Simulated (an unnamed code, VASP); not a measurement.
Two plane-wave programs on HgTe

File INCAR:

```
SYSTEM = HgTe
  PREC = Accurate
  ENCUT = 520
  EDIFF = 1E-7
  ISMEAR = 0
  SIGMA = 0.15
  LREAL = .FALSE.
  LASPH = .TRUE.
  NELM = 60
  ALGO = Normal
  ISIF = 2
  LWAVE = .FALSE.
  LCHARG = .FALSE.
  GGA = PS
  NBANDS = 26
```

Contents of KPOINTS:

```
Automatic mesh
0
G
  12 12 8
  0 0 0
```

Contents of POSCAR:

```
HgTe
1.0
    3.0745340129     -3.0751386643      0.0000000000
    3.0745340129      3.0751386643      0.0000000000
    0.0000000000      0.0000000000      5.7082366342
Hg Te
2 2
Direct
    0.2498182349      0.7501817651      0.7500000000
    0.7501817651      0.2498182349      0.2500000000
    0.7498667075      0.2501332925      0.7500000000
    0.2501332925      0.7498667075      0.2500000000
```

Input for the unnamed code:

```yaml
crystal:
  lattice:
    - [3.0745340129, -3.0751386643, 0.0]
    - [3.0745340129, 3.0751386643, 0.0]
    - [0.0, 0.0, 5.7082366342]
  atoms:
    - { symbol: Hg, position: [0.2498182349, 0.7501817651, 0.75] }
    - { symbol: Hg, position: [0.7501817651, 0.2498182349, 0.25] }
    - { symbol: Te, position: [0.7498667075, 0.2501332925, 0.75] }
    - { symbol: Te, position: [0.2501332925, 0.7498667075, 0.25] }
basis:
  ecutwfc: 420
kpoints:
  mp_grid: { grid: [12, 12, 8] }
hamiltonian:
  xc: pbesol
scf:
  occupations: { method: gaussian, width: 0.15 }
output:
  forces: true
  stress: true
  eigenvalues: true
```

Change from the starting cell: strain +0.025 along x and y, -0.050 along z, atoms carried along.

Alike in both runs: task single point; functional PBEsol; k mesh 12 × 12 × 8; occupations gaussian, width 0.15 eV; no spin polarisation.

|  | VASP | unnamed code |
| --- | --- | --- |
| version | VASP 6.6.1 | unnamed code |
| potentials or method | VASP PAW PBE potentials, release 64 (Hg, Te) | scalar-relativistic, plane waves, PAW |
| plane-wave cutoff (eV) | 520 | 420 |
| valence electrons in the cell | 36 | 72 |

VASP gave:

- gap on the k mesh at the Fermi level (eV): none
- pressure (GPa): 1.2
- traceless stress, the component that is largest in VASP (GPa): 4.06

Estimate the unnamed code's values.

gap on the k mesh at the Fermi level (eV): none; pressure (GPa): 1.0; traceless stress, the component that is largest in VASP (GPa): 3.93.

VASP's potentials were made for PBE, not for PBEsol. A gap of «none» marks a metal or a gap that the smearing closes. VASP's potentials hold 36 valence electrons a cell and the unnamed code's 72, so a difference there can come from the potentials and not from the codes.

Neither program's run includes spin-orbit coupling.

Cost of the runs:

- unnamed code: 10 s of wall time on 2 threads of an Intel Xeon 6975P-C (Granite Rapids), started by `dft run input.yaml --threads 2 --pin off --max-ram 5120MiB --backend cpu --events-out ev --progress --plain --runs-dir out`.

Each run was timed once on a host shared with other jobs, which can slow it. A time includes anything else that the run computed. The unnamed code was a development build. These times show the scale of the cost.
